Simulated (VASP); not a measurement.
# Pb (Fd-3m) in VASP: notebook

Runs on Pb. Level: LDA. Tasks: single point.

Program: VASP 6.6.1. These are calculated values, not measurements. Logs are shortened: lines on timing, memory, paths and dates and some standing lists are left out, and cuts for length are marked.

## (1) The cell of the first run

The structure is cubic, space group Fd-3m (No. 227). Conventional cell: a = 6.866 Å, b = 6.866 Å, c = 6.866 Å, α = 90.00°, β = 90.00°, γ = 90.00°. Pb (site symmetry -43m) has 4 Pb at 2.97 Å within 3.9 Å.

This isn't the form of Pb at room conditions, which is fcc.

## (2) Single point, LDA

INCAR

```
ALGO = Normal ; EDIFF = 1E-6
ENCUT = 500 ; GGA_COMPAT = False
ISIF = 2 ; ISMEAR = -1
LASPH = True ; LCHARG = False
LREAL = False ; LWAVE = False
NBANDS = 21 ; NELM = 120
PREC = Accurate ; SIGMA = 0.05
```

KPOINTS

```
k-points
0
Gamma
  10 10 10
```

POSCAR

```
Pb
1.0
    0.0000000000      3.4328043932      3.4328043932
    3.4328043932      0.0000000000      3.4328043932
    3.4328043932      3.4328043932      0.0000000000
Pb
2
Direct
   -0.1250000000     -0.1250000000     -0.1250000000
    0.1250000000      0.1250000000      0.1250000000
```

Potentials or basis: VASP PAW LDA potentials, release 64 (Pb_d).

Started as:

```bash
$ cat potpaw_LDA.64/Pb_d/POTCAR > POTCAR
$ mpirun -np 1 vasp_std > vasp.out
```

OUTCAR:

```text
EDIFF = 1E-6
   ENCUT = 500
   ISIF = 2
   ISMEAR = -1
   LASPH = True
   LREAL = False
   NELM = 120
   PREC = Accurate

 ion  position               nearest neighbor table
   1  0.875  0.875  0.875-   2 2.97   2 2.97   2 2.97   2 2.97
   2  0.125  0.125  0.125-   1 2.97   1 2.97   1 2.97   1 2.97

  LATTYP: Found a face centered cubic cell.
 ALAT       =     6.8656087864

  Lattice vectors:

 A1 = (   0.0000000000,   3.4328043932,   3.4328043932)
 A2 = (   3.4328043932,   0.0000000000,   3.4328043932)
 A3 = (   3.4328043932,   3.4328043932,   0.0000000000)

Analysis of symmetry for initial positions (statically):
=====================================================================
 Subroutine PRICEL returns:
 Original cell was already a primitive cell.

 Routine SETGRP: Setting up the symmetry group for a
 face centered cubic supercell.

 Subroutine GETGRP returns: Found 48 space group operations
 (whereof 12 operations were pure point group operations)
 out of a pool of 48 trial point group operations.

The static configuration has the point symmetry D_3d.
 The point group associated with its full space group is O_h .

Analysis of symmetry for dynamics (positions and initial velocities):
=====================================================================
 Subroutine PRICEL returns:
 Original cell was already a primitive cell.

 Routine SETGRP: Setting up the symmetry group for a
 face centered cubic supercell.

 Subroutine GETGRP returns: Found 48 space group operations
 (whereof 12 operations were pure point group operations)
 out of a pool of 48 trial point group operations.

The dynamic configuration has the point symmetry D_3d.
 The point group associated with its full space group is O_h .

 Subroutine INISYM returns: Found 48 space group operations
 (whereof 12 operations are pure point group operations),
 and found     1 'primitive' translations

----------------------------------------------------------------------------------------

                                     Primitive cell

  volume of cell :      80.9053

  direct lattice vectors                    reciprocal lattice vectors
     0.000000000  3.432804393  3.432804393    -0.145653507  0.145653507  0.145653507
     3.432804393  0.000000000  3.432804393     0.145653507 -0.145653507  0.145653507
     3.432804393  3.432804393  0.000000000     0.145653507  0.145653507 -0.145653507

  length of vectors
     4.854718530  4.854718530  4.854718530     0.252279275  0.252279275  0.252279275
[... 77 lines left out ...]
   LSORBIT =      F    spin-orbit coupling
   LASPH  =      T    aspherical Exc in radial PAW
   ENCUT  =  500.0 eV  36.75 Ry    6.06 a.u.   8.85  8.85  8.85*2*pi/ulx,y,z
   NELM   =    120;   NELMIN=  2; NELMDL= -5     # of ELM steps
   EDIFF  = 0.1E-05   stopping-criterion for ELM
   LREAL  =      F    real-space projection
   EDIFFG = 0.1E-04   stopping-criterion for IOM
   NSW    =      0    number of steps for IOM
   IBRION =     -1    ionic relax: 0-MD 1-quasi-New 2-CG
   NFREE  =      0    steps in history (QN), initial steepest desc. (CG)
   ISIF   =      2    stress and relaxation
   ISYM   =      2    0-nonsym 1-usesym 2-fastsym
   POTIM  = 0.5000    time-step for ionic-motion
   TEBEG  =    0.0;   TEEND  =   0.0 temperature during run
   PSTRESS=    0.0 pullay stress
   NELECT =      28.0000    total number of electrons
   NUPDOWN=      -1.0000    fix difference up-down
   EMIN   =  10.00;   EMAX   =-10.00  energy-range for DOS
   EFERMI =   0.00;   METHOD = LEGACY
   ISMEAR =    -1;   SIGMA  =   0.05  broadening in eV -4-tet -1-fermi 0-gaus
   EFERMI_NEDOS =   21; number of points for ismear=-14 and -15
   IALGO  =     38    algorithm
   IMIX   =      4    mixing-type and parameters
     AMIX     =   0.40;   BMIX     =  1.00
     AMIX_MAG =   1.60;   BMIX_MAG =  1.00
  volume/ion in A,a.u.               =      40.45       272.99
  Fermi-wavevector in a.u.,A,eV,Ry     =   1.149393  2.172037 17.974707  1.321104
  Thomas-Fermi vector in A             =   2.286063
   LORBIT       =      0    0 simple, 1 ext, 2 COOP (PROOUT), +10 PAW based schemes
   GGA     = CA    functional components
   LHFCALC =     F    Hartree Fock is set to
   AEXX    =    0.0000 exact exchange contribution
   IVDW    =     0    specifies the selected vdW correction
   LEPSILON=     F    determine dielectric tensor
   LRPA    =     F    only Hartree local field effects (RPA)
 non-spin polarized calculation
  energy-cutoff  :      500.00
  volume of cell :       80.91
 maximum number of plane-waves:      2085
   NGX = 17   NGY = 17   NGZ = 17

 number of electron      28.0000003 magnetization

 Free energy of the ion-electron system (eV)
  ---------------------------------------------------
  ext. energy  EPLUGINS =         0.00000000
  ---------------------------------------------------
  free energy    TOTEN  =        -7.88913720 eV

  energy without entropy =       -7.88573795  energy(sigma->0) =       -7.88743757

 E-fermi :   4.1176     XC(G=0):  -8.7863

 val. band max:        4.0281219666   @ k =   0.1000   0.1000   0.0000
 cond. band min:       4.2198595866   @ k =  -0.4000   0.1000   0.0000
 fundamental gap:      0.1917376199
 Fermi energy:         4.1175728712

 k-point     1 :       0.0000    0.0000    0.0000
  band No.  band energies     occupation
      1     -13.0659      2.00000
      2     -13.0659      2.00000
      3     -13.0659      2.00000
      4     -12.9851      2.00000
      5     -12.9851      2.00000
      6     -12.5470      2.00000
[... 565 lines left out ...]
     20      12.6516      0.00000
     21      13.5293      0.00000

 [... further k-points ...]

------------------------ aborting loop because EDIFF is reached ----------------------------------------

  FORCE on cell =-STRESS in cart. coord.  units (eV):
  Direction    XX          YY          ZZ          XY          YZ          ZX
  --------------------------------------------------------------------------------------
  -------------------------------------------------------------------------------------
  Total       -0.2996825     -0.2996825     -0.2996825     -0.0000000     -0.0000000      0.0000000
  in kB       -5.9346452     -5.9346452     -5.9346452     -0.0000000     -0.0000000      0.0000000
  external PRESSURE =      -5.9346452 kB  Pullay stress =       0.0000000 kB

 VOLUME and BASIS-vectors are now :
 -----------------------------------------------------------------------------
  energy-cutoff  :      500.00
  volume of cell :       80.91
      direct lattice vectors                 reciprocal lattice vectors
     0.000000000  3.432804393  3.432804393    -0.145653507  0.145653507  0.145653507
     3.432804393  0.000000000  3.432804393     0.145653507 -0.145653507  0.145653507
     3.432804393  3.432804393  0.000000000     0.145653507  0.145653507 -0.145653507

 POSITION                                       TOTAL-FORCE (eV/Angst)
 -----------------------------------------------------------------------------------
      6.00741      6.00741      6.00741         0.000000      0.000000      0.000000
      0.85820      0.85820      0.85820        -0.000000     -0.000000     -0.000000
 -----------------------------------------------------------------------------------
    total drift:                                0.000000      0.000000      0.000000

  FREE ENERGIE OF THE ION-ELECTRON SYSTEM (eV)
  ---------------------------------------------------
  free  energy   TOTEN  =        -7.8891372009 eV

  energy  without entropy=       -7.8857379454  energy(sigma->0) =       -7.88743757
```

stdout:

```text
POSCAR found type information on POSCAR Pb
 POSCAR found :  1 types and       2 ions
 scaLAPACK will be used
 LDA part: xc-table for (Slater(with rela. corr.)+CA(PZ))
 , standard interpolation
 POSCAR, INCAR and KPOINTS ok, starting setup
 FFT: planning ... GRIDC
 FFT: planning ... GRID_SOFT
 FFT: planning ... GRID
 WAVECAR not read
 entering main loop
```

Wall time 42 s (1 thread of Intel Xeon 8481C, shared host); peak memory 0.2 GiB.

What came out:

```yaml
Free_energy: -7.8891 eV
Pressure: -0.6 GPa
Band_gap_on_the_k_mesh: zero (bands 14 and 15 overlap by 1.16 eV)
```

Caveat: spin-orbit coupling is left out, which moves the levels of the heavy elements.

## (3) Single point, LDA

INCAR

```
ALGO = Normal ; EDIFF = 1E-6
ENCUT = 500 ; GGA = CA
GGA_COMPAT = F ; ISIF = 2
ISMEAR = -1 ; LASPH = T
LCHARG = F ; LREAL = F
LWAVE = F ; NBANDS = 21
NELM = 120 ; PREC = Accurate
SIGMA = 0.05
```

KPOINTS is that of step 2.

POSCAR is that of step 2.

Potentials or basis: VASP PAW LDA potentials, release 64 (Pb_d).

Started as:

```bash
$ cat potpaw_LDA.64/Pb_d/POTCAR > POTCAR
$ mpirun -np 1 vasp_std > vasp.out
```

It took 43 s on 1 thread of Intel Xeon 8481C, shared host; peak memory 0.2 GiB.

The run converged. Its results:

```
Free energy            : -7.8891 eV
Pressure               : -0.6 GPa
Band gap on the k mesh : zero (bands 14 and 15 overlap by 1.16 eV)
```

Levels at points of the mesh, in eV from the Fermi level:
```csv
k point,band 10,band 11,band 12,band 13,band 14,band 15,band 16,band 17,band 18,band 19
"(0.00, 0.00, 0.00)",-16.64,-11.21,-3.94,0.38,0.38,0.38,2.38,2.38,2.38,4.02
"(0.50, 0.00, 0.00)",-16.58,-9.84,-7.15,-1.01,-0.78,-0.78,3.50,3.50,5.35,7.24
"(0.50, 0.50, 0.00)",-16.55,-8.53,-8.53,-2.01,-2.01,0.81,0.81,7.15,7.15,8.16
```

Caveat: spin-orbit coupling is left out, which moves the levels of the heavy elements.

The gap in the log of VASP goes by the Fermi energy; the results here count the filled bands.